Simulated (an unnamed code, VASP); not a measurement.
PbF2: VASP beside the unnamed code

The input INCAR:

```
SYSTEM = PbF2
PREC = Accurate
ENCUT = 520
EDIFF = 1E-7
ISMEAR = 0
SIGMA = 0.05
LREAL = .FALSE.
LASPH = .TRUE.
NELM = 80
ALGO = Normal
ISIF = 2
LWAVE = .FALSE.
LCHARG = .FALSE.
GGA = PE
NBANDS = 21
```

File KPOINTS:

```
regular mesh
0
G
  10 10 10
  0 0 0
```

Contents of POSCAR:

```
PbF2
1.0
    0.0000000000      3.0003644987      3.0003644987
    3.0003644987      0.0000000000      3.0003644987
    3.0003644987      3.0003644987      0.0000000000
Pb F
1 2
Direct
    0.0000000000      0.0000000000      0.0000000000
    0.2633317135      0.2366682865      0.2633317135
    0.7500000000      0.7500000000      0.7500000000
```

Input for the unnamed code:

```yaml
crystal:
  lattice:
    - [0.0, 3.0003645022, 3.0003645022]
    - [3.0003645022, 0.0, 3.0003645022]
    - [3.0003645022, 3.0003645022, 0.0]
  atoms:
    - { symbol: Pb, position: [0.0, 0.0, 0.0] }
    - { symbol: F, position: [0.2633317135, 0.2366682865, 0.2633317135] }
    - { symbol: F, position: [0.75, 0.75, 0.75] }
basis:
  ecutwfc: 420
  ecutrho_ratio: 4
kpoints:
  mp_grid: { grid: [10, 10, 10] }
hamiltonian:
  xc: pbe
scf:
  occupations: { method: gaussian, width: 0.05 }
output:
  forces: true
  stress: true
  eigenvalues: true
  write_density: true
  write_potential: true
  elf: true
  volumetric_format: npy
```

Alike in both runs: task single point; functional PBE; k mesh 10 × 10 × 10; occupations gaussian, width 0.05 eV; no spin polarisation.

```csv
,VASP,unnamed code
version,VASP 6.6.1,unnamed code
potentials or method,"VASP PAW PBE potentials, release 64 (Pb_d, F)","scalar-relativistic, plane waves, PAW"
plane-wave cutoff (eV),520,420
valence electrons in the cell,28,28
```

|  | VASP | unnamed code | unnamed code less VASP |
| --- | --- | --- | --- |
| gap on the k mesh at the Fermi level (eV) | 4.36 | 4.36 | +0.006 |
| least direct gap on the mesh (eV) | 4.54 | 4.54 | +0.002 |
| pressure (GPa) | -0.1 | 0.1 | +0.21 |
| traceless stress, the component that is largest in VASP (GPa) | -0.51 | -0.50 | +0.009 |
| rms of the force components (eV/Å) | 0.077 | 0.076 | -0.0005 |

Atom by atom the forces differ by 0.001 eV/Å (rms over components). The functional is the same, so the differences come from potentials, cutoffs and numerics.

Neither program's run includes spin-orbit coupling.

Cost of the runs:

- unnamed code: 11 s of wall time on 2 threads of an Arm Neoverse V1, started by `dft run input.yaml --threads 2 --pin off --max-ram 2662MiB --backend cpu --events-out ev --progress --plain --runs-dir out`.

Each run was timed once on a shared host, so it is rough. A time includes anything else that the run computed. The unnamed code was a development build.
